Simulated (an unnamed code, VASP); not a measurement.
Ta5Si in VASP and in the unnamed code

```
CELL_PARAMETERS angstrom
3.37013 0.00000 0.00000
0.00000 3.37013 0.00000
0.00000 0.00000 9.20467
ATOMIC_POSITIONS crystal
Ta 0.50000 0.50000 0.15189
Ta 0.00000 0.00000 0.32080
Ta 0.50000 0.50000 0.84811
Ta 0.00000 0.00000 0.67920
Ta 0.50000 0.50000 0.50000
Si 0.00000 0.00000 0.00000
```

Alike in both runs: functional PBE; k mesh 5 × 5 × 2; occupations gaussian, width 0.2 eV; no spin polarisation.

The unnamed code relaxed the structure, and its values are those at the end. VASP's run is a single point on that final structure, the one shown.

|  | VASP | unnamed code |
| --- | --- | --- |
| version | VASP 6.6.1 | unnamed code |
| potentials or method | VASP PAW PBE potentials, release 64 (Ta_pv, Si) | scalar-relativistic, plane waves, PAW |
| plane-wave cutoff (eV) | 520 | 420 |
| valence electrons in the cell | 59 | 69 |

|  | VASP | unnamed code | unnamed code less VASP |
| --- | --- | --- | --- |
| gap on the k mesh at the Fermi level (eV) | none | none | - |
| pressure (GPa) | 0.0 | -0.1 | -0.10 |
| rms of the force components (eV/Å) | 0.017 | 0.018 | +0.0008 |

A gap of «none» marks a metal or a gap that the smearing closes. VASP's potentials hold 59 valence electrons a cell and the unnamed code's 69, so a difference there can come from the potentials and not from the codes.

The k mesh is coarse, so the values compare programs but aren't converged. Neither program's run includes spin-orbit coupling.

Time and hardware:

|  | VASP | unnamed code |
| --- | --- | --- |
| wall time | not given | 13 s |
| run on | 1 core | 1 thread |
| processor | Intel Xeon 6975P-C (Granite Rapids) | Intel Xeon Platinum 8488C (Sapphire Rapids) |
| launch command | `mpirun -np 1 vasp_std > vasp.out` | `dft run input.yaml --threads 1 --pin off --max-ram 2560MiB --backend cpu --events-out ev --progress --plain --runs-dir out` |

Each time is that of a single run on a shared host, so it is rough. The unnamed code's time covers its whole relaxation, of 5 steps. The unnamed code was a development build.
